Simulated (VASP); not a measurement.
# V2O5 (cubic X2O5 type) (Pn-3m) in VASP: notebook

The runs below take V2O5 (cubic X2O5 type) through single point, with PBE.

Program: VASP 6.6.1. These are calculated values, not measurements. Logs are shortened: lines on timing, memory, paths and dates and some standing lists are left out, and cuts for length are marked.

## Step 1: The cell of the first run

Symmetry: Pn-3m, No. 224, cubic system. Conventional cell: a = 4.964 Å, b = 4.964 Å, c = 4.964 Å, α = 90.00°, β = 90.00°, γ = 90.00°. V (site symmetry -3m) has 12 O at 2.15 to 2.48 Å within 2.8 Å. Within 2.8 Å of O (site symmetry -3m) lie 6 O at 2.15 Å and 6 V at 2.48 Å. Within 2.8 Å of O (site symmetry -42m) lie 4 V at 2.15 Å and 8 O at 2.15 to 2.48 Å.

## Step 2: Single point, PBE

INCAR reads:

```
PREC = Accurate
ENCUT = 520
EDIFF = 1E-7
ISMEAR = -1
SIGMA = 0.06122561905347299
LREAL = False
LASPH = True
NELM = 80
ALGO = Normal
ISIF = 2
LWAVE = False
LCHARG = False
GGA = PE
NBANDS = 69
```

KPOINTS reads:

```
regular mesh
0
Gamma
  8 8 8
```

POSCAR reads:

```
V2O5
1.0
    4.9640710695      0.0000000000      0.0000000000
    0.0000000000      4.9640710695      0.0000000000
    0.0000000000      0.0000000000      4.9640710695
V O
4 10
Direct
    0.0000000000      0.0000000000      0.0000000000
    0.5000000000      0.5000000000      0.0000000000
    0.5000000000      0.0000000000      0.5000000000
    0.0000000000      0.5000000000      0.5000000000
    0.5000000000      0.0000000000      0.0000000000
    0.0000000000      0.5000000000      0.0000000000
    0.0000000000      0.0000000000      0.5000000000
    0.5000000000      0.5000000000      0.5000000000
    0.7500000000      0.7500000000      0.2500000000
    0.7500000000      0.2500000000      0.7500000000
    0.2500000000      0.7500000000      0.7500000000
    0.7500000000      0.2500000000      0.2500000000
    0.2500000000      0.7500000000      0.2500000000
    0.2500000000      0.2500000000      0.7500000000
```

Potentials or basis: VASP PAW PBE potentials, release 64 (V_sv, O).

The run is started by

```sh
> cat potpaw_PBE.64/V_sv/POTCAR potpaw_PBE.64/O/POTCAR > POTCAR
> mpirun -np 1 vasp_std > vasp.out
```

OUTCAR:

```text
PREC = Accurate
   ENCUT = 520
   EDIFF = 1E-7
   ISMEAR = -1
   LREAL = False
   LASPH = True
   NELM = 80
   ISIF = 2
   GGA = PE

 ion  position               nearest neighbor table
   1  0.000  0.000  0.000-   9 2.15  10 2.15  11 2.15  12 2.15  13 2.15  14 2.15
   2  0.500  0.500  0.000-   9 2.15  10 2.15  11 2.15  12 2.15  13 2.15  14 2.15
   3  0.500  0.000  0.500-   9 2.15  10 2.15  11 2.15  12 2.15  13 2.15  14 2.15
   4  0.000  0.500  0.500-   9 2.15  10 2.15  11 2.15  12 2.15  13 2.15  14 2.15
   5  0.500  0.000  0.000-
   6  0.000  0.500  0.000-
   7  0.000  0.000  0.500-
   8  0.500  0.500  0.500-
   9  0.750  0.750  0.250-   1 2.15   2 2.15   3 2.15   4 2.15
  10  0.750  0.250  0.750-   1 2.15   2 2.15   3 2.15   4 2.15
  11  0.250  0.750  0.750-   1 2.15   2 2.15   3 2.15   4 2.15
  12  0.750  0.250  0.250-   1 2.15   2 2.15   3 2.15   4 2.15
  13  0.250  0.750  0.250-   1 2.15   2 2.15   3 2.15   4 2.15
  14  0.250  0.250  0.750-   1 2.15   2 2.15   3 2.15   4 2.15

  LATTYP: Found a simple cubic cell.
 ALAT       =     4.9640710695

  Lattice vectors:

 A1 = (   4.9640710695,   0.0000000000,   0.0000000000)
 A2 = (   0.0000000000,   4.9640710695,   0.0000000000)
 A3 = (   0.0000000000,   0.0000000000,   4.9640710695)

Analysis of symmetry for initial positions (statically):
=====================================================================
 Subroutine PRICEL returns:
 Original cell was already a primitive cell.

 Routine SETGRP: Setting up the symmetry group for a
 simple cubic supercell.

 Subroutine GETGRP returns: Found 48 space group operations
 (whereof 12 operations were pure point group operations)
 out of a pool of 48 trial point group operations.

The static configuration has the point symmetry D_3d.
 The point group associated with its full space group is O_h .

Analysis of symmetry for dynamics (positions and initial velocities):
=====================================================================
 Subroutine PRICEL returns:
 Original cell was already a primitive cell.

 Routine SETGRP: Setting up the symmetry group for a
 simple cubic supercell.

 Subroutine GETGRP returns: Found 48 space group operations
 (whereof 12 operations were pure point group operations)
 out of a pool of 48 trial point group operations.

The dynamic configuration has the point symmetry D_3d.
 The point group associated with its full space group is O_h .

 Subroutine INISYM returns: Found 48 space group operations
[... 136 lines left out ...]
   ISMEAR =    -1;   SIGMA  =   0.06  broadening in eV -4-tet -1-fermi 0-gaus
   EFERMI_NEDOS =   21; number of points for ismear=-14 and -15
   IALGO  =     38    algorithm
   IMIX   =      4    mixing-type and parameters
     AMIX     =   0.40;   BMIX     =  1.00
     AMIX_MAG =   1.60;   BMIX_MAG =  1.00
  volume/ion in A,a.u.               =       8.74        58.96
  Fermi-wavevector in a.u.,A,eV,Ry     =   1.589679  3.004058 34.383014  2.527080
  Thomas-Fermi vector in A             =   2.688491
   LORBIT       =      0    0 simple, 1 ext, 2 COOP (PROOUT), +10 PAW based schemes
   GGA     = PE    functional components
   LHFCALC =     F    Hartree Fock is set to
   AEXX    =    0.0000 exact exchange contribution
   IVDW    =     0    specifies the selected vdW correction
   LEPSILON=     F    determine dielectric tensor
   LRPA    =     F    only Hartree local field effects (RPA)
 non-spin polarized calculation
  energy-cutoff  :      520.00
  volume of cell :      122.32
 maximum number of plane-waves:      3328
 NGX is ok and might be reduce to    40
   NGX = 19   NGY = 19   NGZ = 19

 number of electron     111.9999958 magnetization

 Free energy of the ion-electron system (eV)
  ---------------------------------------------------
  ext. energy  EPLUGINS =         0.00000000
  ---------------------------------------------------
  free energy    TOTEN  =       -92.30104386 eV

  energy without entropy =      -92.17446440  energy(sigma->0) =      -92.23775413

 E-fermi :   7.0560     XC(G=0): -12.6566

 val. band max:        7.0556006780   @ k =   0.1250   0.1250   0.0000
 cond. band min:       7.0561474189   @ k =   0.1250   0.1250   0.0000
 fundamental gap:      0.0005467408
 Fermi energy:         7.0559612584

 k-point     1 :       0.0000    0.0000    0.0000
  band No.  band energies     occupation
      1     -58.3725      2.00000
      2     -58.3646      2.00000
      3     -58.3646      2.00000
      4     -58.3646      2.00000
      5     -32.1879      2.00000
      6     -32.1879      2.00000
[... 1693 lines left out ...]
     67       8.6404      0.00000
     68       8.6540      0.00000

 [... further k-points ...]

 [bands above 68 left out]

------------------------ aborting loop because EDIFF is reached ----------------------------------------

  FORCE on cell =-STRESS in cart. coord.  units (eV):
  Direction    XX          YY          ZZ          XY          YZ          ZX
  --------------------------------------------------------------------------------------
  -------------------------------------------------------------------------------------
  Total       -3.0612751     -3.0612751     -3.0612751     -0.0000000      0.0000000     -0.0000000
  in kB      -40.0958086    -40.0958086    -40.0958086     -0.0000000      0.0000000     -0.0000000
  external PRESSURE =     -40.0958086 kB  Pullay stress =       0.0000000 kB

 VOLUME and BASIS-vectors are now :
 -----------------------------------------------------------------------------
  energy-cutoff  :      520.00
  volume of cell :      122.32
      direct lattice vectors                 reciprocal lattice vectors
     4.964071070  0.000000000  0.000000000     0.201447559  0.000000000  0.000000000
     0.000000000  4.964071070  0.000000000     0.000000000  0.201447559  0.000000000
     0.000000000  0.000000000  4.964071070     0.000000000  0.000000000  0.201447559

 POSITION                                       TOTAL-FORCE (eV/Angst)
 -----------------------------------------------------------------------------------
      0.00000      0.00000      0.00000         0.000000      0.000000     -0.000000
      2.48204      2.48204      0.00000         0.000000      0.000000     -0.000000
      2.48204      0.00000      2.48204         0.000000      0.000000     -0.000000
      0.00000      2.48204      2.48204         0.000000      0.000000     -0.000000
      2.48204      0.00000      0.00000         0.000000      0.000000     -0.000000
      0.00000      2.48204      0.00000         0.000000      0.000000     -0.000000
      0.00000      0.00000      2.48204         0.000000      0.000000     -0.000000
      2.48204      2.48204      2.48204         0.000000      0.000000     -0.000000
      3.72305      3.72305      1.24102        -0.000000      0.000000     -0.000000
      3.72305      1.24102      3.72305        -0.000000      0.000000      0.000000
      1.24102      3.72305      3.72305        -0.000000     -0.000000      0.000000
      3.72305      1.24102      1.24102         0.000000     -0.000000     -0.000000
      1.24102      3.72305      1.24102         0.000000      0.000000     -0.000000
      1.24102      1.24102      3.72305        -0.000000     -0.000000      0.000000
 -----------------------------------------------------------------------------------
    total drift:                               -0.000000      0.000000     -0.000000

  FREE ENERGIE OF THE ION-ELECTRON SYSTEM (eV)
  ---------------------------------------------------
  free  energy   TOTEN  =       -92.3010438626 eV

  energy  without entropy=      -92.1744644017  energy(sigma->0) =      -92.23775413
```

stdout:

```text
POSCAR found type information on POSCAR V O
 POSCAR found :  2 types and      14 ions
 scaLAPACK will be used
 LDA part: xc-table for (Slater+PW92), standard interpolation
 POSCAR, INCAR and KPOINTS ok, starting setup
 FFT: planning ... GRIDC
 FFT: planning ... GRID_SOFT
 FFT: planning ... GRID
 WAVECAR not read
 entering main loop
```

Wall time 12 min (1 thread of Intel Xeon Platinum 8259CL at 2.50GHz (Skylake/Cascade Lake), shared host); peak memory 0.36 GiB.

What came out:

* Free energy: -92.3010 eV
* Pressure: -4.0 GPa
* Band gap on the k mesh: zero (bands 56 and 57 overlap by 0.56 eV)

Levels at points of the mesh, in eV from the Fermi level:
```csv
k point,band 53,band 54,band 55,band 56,band 57,band 58,band 59,band 60
"(0.00, 0.00, 0.00)",-0.14,0.28,0.28,0.28,0.29,0.29,0.29,0.32
"(0.50, 0.00, 0.00)",-0.81,-0.81,-0.60,-0.60,-0.20,-0.20,0.09,0.09
"(0.50, 0.50, 0.00)",-0.04,-0.04,0.05,0.05,0.26,0.26,0.39,0.39
"(0.50, 0.50, 0.50)",-1.08,-0.73,-0.73,-0.73,0.93,0.93,0.93,1.07
```

Caveat: the cell stands under tension; the run has no spin polarisation.

## Step 3: Single point, PBE

INCAR reads:

```
SYSTEM = V2O5
PREC = Accurate
ENCUT = 520
EDIFF = 1E-7
ISMEAR = -1
SIGMA = 0.06122561905347299
LREAL = .False.
LASPH = .True.
NELM = 80
ALGO = Normal
ISIF = 2
LWAVE = .False.
LCHARG = .False.
GGA = PE
NBANDS = 69
```

KPOINTS reads:

```
regular mesh
0
Gamma
  8 8 8
  0 0 0
```

POSCAR is that of step 2.

Potentials or basis: VASP PAW PBE potentials, release 64 (V_sv, O).

The run is started by

```sh
> cat potpaw_PBE.64/V_sv/POTCAR potpaw_PBE.64/O/POTCAR > POTCAR
> mpirun -np 1 vasp_std > vasp.out
```

Wall time 9.1 min (1 thread of Intel Xeon Platinum 8259CL at 2.50GHz (Skylake/Cascade Lake), shared host); peak memory 0.36 GiB.

It converged, with:

- Free energy: -92.3010 eV
- Pressure: -4.0 GPa
- Band gap on the k mesh: zero (bands 56 and 57 overlap by 0.56 eV)

Levels at points of the mesh, in eV from the Fermi level:
```csv
k point,band 53,band 54,band 55,band 56,band 57,band 58,band 59,band 60
"(0.00, 0.00, 0.00)",-0.14,0.28,0.28,0.28,0.29,0.29,0.29,0.32
"(0.50, 0.00, 0.00)",-0.81,-0.81,-0.60,-0.60,-0.20,-0.20,0.09,0.09
"(0.50, 0.50, 0.00)",-0.04,-0.04,0.05,0.05,0.26,0.26,0.39,0.39
"(0.50, 0.50, 0.50)",-1.08,-0.73,-0.73,-0.73,0.93,0.93,0.93,1.07
```

Caveat: the cell stands under tension; the run has no spin polarisation.
